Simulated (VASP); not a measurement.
**Ni: single point with PBEsol**

The system is Ni.

```xyz
1
Lattice="0.0000 1.4187 1.4187 1.4187 0.0000 1.4187 1.4187 1.4187 0.0000" Properties=species:S:1:pos:R:3 pbc="T T T"
Ni    0.0000    0.0000    0.0000
```

```json
{
 "Program": "VASP 6.6.1",
 "Task": "single point",
 "Functional": "PBEsol",
 "Potentials or basis": "VASP PAW PBE potentials, release 64 (Ni)",
 "Cutoff": "600 eV",
 "k mesh": "20 × 20 × 20",
 "Occupations": "fermi-dirac, width 0.05 eV",
 "Spin": "collinear spin, ferromagnetic start",
 "Starting moments": "[1.0] μB",
 "Dipole correction": "no",
 "Further INCAR settings": "ALGO = Normal; EDIFF = 1e-06; NBANDS = 15"
}
```

| Item | Value |
| --- | --- |
| Pressure | 564.4 GPa |
| Band gap on the k mesh | zero (filled and empty bands overlap) |
| Net moment | 0.00 μB per cell |

Levels at points of the mesh, in eV from the Fermi level:
Spin up:
| k point | band 2 | band 3 | band 4 | band 5 | band 6 | band 7 | band 8 | band 9 |
| --- | --- | --- | --- | --- | --- | --- | --- | --- |
| (0.00, 0.00, 0.00) | -4.86 | -4.86 | -4.86 | -1.93 | -1.93 | 28.29 | 37.81 | 37.81 |
| (0.50, 0.00, 0.00) | -5.06 | -5.06 | -1.26 | 0.02 | 0.02 | 12.67 | 26.54 | 37.51 |
| (0.50, 0.50, 0.00) | -9.57 | -0.01 | 0.52 | 0.52 | 3.64 | 16.97 | 22.04 | 22.04 |
Spin down:
| k point | band 1 | band 2 | band 3 | band 4 | band 5 | band 6 | band 7 | band 8 | band 9 | band 10 |
| --- | --- | --- | --- | --- | --- | --- | --- | --- | --- | --- |
| (0.00, 0.00, 0.00) | -14.28 | -4.86 | -4.86 | -4.86 | -1.93 | -1.93 | 28.29 | 37.81 | 37.81 | 37.81 |
| (0.50, 0.00, 0.00) | -10.03 | -5.06 | -5.06 | -1.26 | 0.01 | 0.01 | 12.66 | 26.54 | 37.51 | 37.51 |
| (0.50, 0.50, 0.00) | -10.80 | -9.57 | -0.01 | 0.51 | 0.51 | 3.64 | 16.97 | 22.04 | 22.04 | 30.76 |

Wall time 42 s on 1 thread of Intel Xeon 8481C (shared host), peak memory 0.16 GiB.

Caveat: the cell stands under pressure; the moments typed at the start vanished in this run; the PAW data sets were made with another functional, which shifts forces and pressure a little.
